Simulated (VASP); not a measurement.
**Ge: single point with PBE**

The system is Ge.

```
Ge
1.0
     0.00000    2.88078    2.88078
     2.88078    0.00000    2.88078
     2.88078    2.88078    0.00000
Ge
2
Direct
  0.00000 0.00000 0.00000
  0.25000 0.25000 0.25000
```

```
Program             : VASP 6.6.1
Task                : single point
Functional          : PBE
Potentials or basis : VASP PAW PBE potentials, release 64 (Ge_d)
Cutoff              : 500 eV
k mesh              : 12 × 12 × 12
Occupations         : gaussian, width 0.1 eV
Spin                : no spin polarisation
```

The pressure is -0.1 GPa and the band gap on the k mesh is zero (filled and empty bands touch).

Levels at points of the mesh, in eV from the Fermi level:
```csv
k point,band 10,band 11,band 12,band 13,band 14,band 15,band 16,band 17,band 18,band 19
"(0.00, 0.00, 0.00)",-24.50,-12.35,-0.43,0.02,0.02,0.02,2.55,2.55,2.55,6.32
"(0.50, 0.00, 0.00)",-24.48,-10.39,-7.34,-1.30,-1.30,0.04,3.74,3.74,7.12,10.25
"(0.50, 0.50, 0.00)",-24.46,-8.67,-8.67,-2.87,-2.87,0.84,0.84,9.09,9.09,11.10
```

Wall time 57 s on 1 thread of Intel(R) Xeon(R) Processor (Emerald Rapids), on a shared host, peak memory 0.2 GiB.

Caveat: semilocal functionals underestimate gaps, and a narrow one can read as zero.
